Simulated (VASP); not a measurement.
Write the native input for VASP 6.6.1 that does the following.

```yaml
Task: relaxation of cell and atoms
Functional: PBE
Potentials_or_basis: VASP PAW PBE potentials, release 64 (K_sv, C, O)
Cutoff: 600 eV
k_mesh: 5 × 5 × 5
Occupations: gaussian, width 0.1 eV
Spin: no spin polarisation
Dipole_correction: no
Further_INCAR_settings: ALGO = Normal; EDIFF = 1e-06; IBRION = 2; EDIFFG = -0.05; NSW = 50; ISIF = 3
```

The structure of K3CO lies in POSCAR:

```
K3CO
1.0
    5.2310620000      0.0000000000      0.0000000000
    0.0000000000      5.2310620000      0.0000000000
    0.0000000000      0.0000000000      5.2310620000
K C O
3 1 1
Direct
    0.0000000000      0.0000000000      0.5000000000
    0.0000000000      0.5000000000      0.0000000000
    0.5000000000      0.0000000000      0.0000000000
    0.5000000000      0.5000000000      0.5000000000
    0.0000000000      0.0000000000      0.0000000000
```

The input as run:

INCAR

```
  PREC = Accurate
  ENCUT = 600
  EDIFF = 1E-6
  ISMEAR = 0
  SIGMA = 0.1
  LREAL = F
  LASPH = T
  NELM = 60
  ALGO = Normal
  ISIF = 3
  LWAVE = F
  LCHARG = F
  GGA = PE
  IBRION = 2
  NSW = 50
  EDIFFG = -0.05
```

KPOINTS

```
regular mesh
0
Gamma
  5 5 5
```

Potentials or basis: VASP PAW PBE potentials, release 64 (K_sv, C, O).

Launch:

```console
$ cat potpaw_PBE.64/K_sv/POTCAR potpaw_PBE.64/C/POTCAR potpaw_PBE.64/O/POTCAR > POTCAR
$ mpirun -np 1 vasp_std > vasp.out
```

It gave:

- Relaxed volume: 28.36 Å³/atom
- Relaxed cell: a = 5.215 Å, b = 5.215 Å, c = 5.215 Å, α = 90.00°, β = 90.00°, γ = 90.00°
- Space group after relaxing (to 0.1 Å): Pm-3m (No. 221)
- Energy gained by relaxing: 0.4 meV/atom
- Ionic steps: 2
- Pressure after relaxing: -0.3 GPa
- Band gap on the k mesh: zero (an odd number of electrons rules out a gap without spin polarisation)

It took 78 s on 1 thread of Intel Xeon 8481C, with other jobs on the host, peak memory 0.28 GiB.
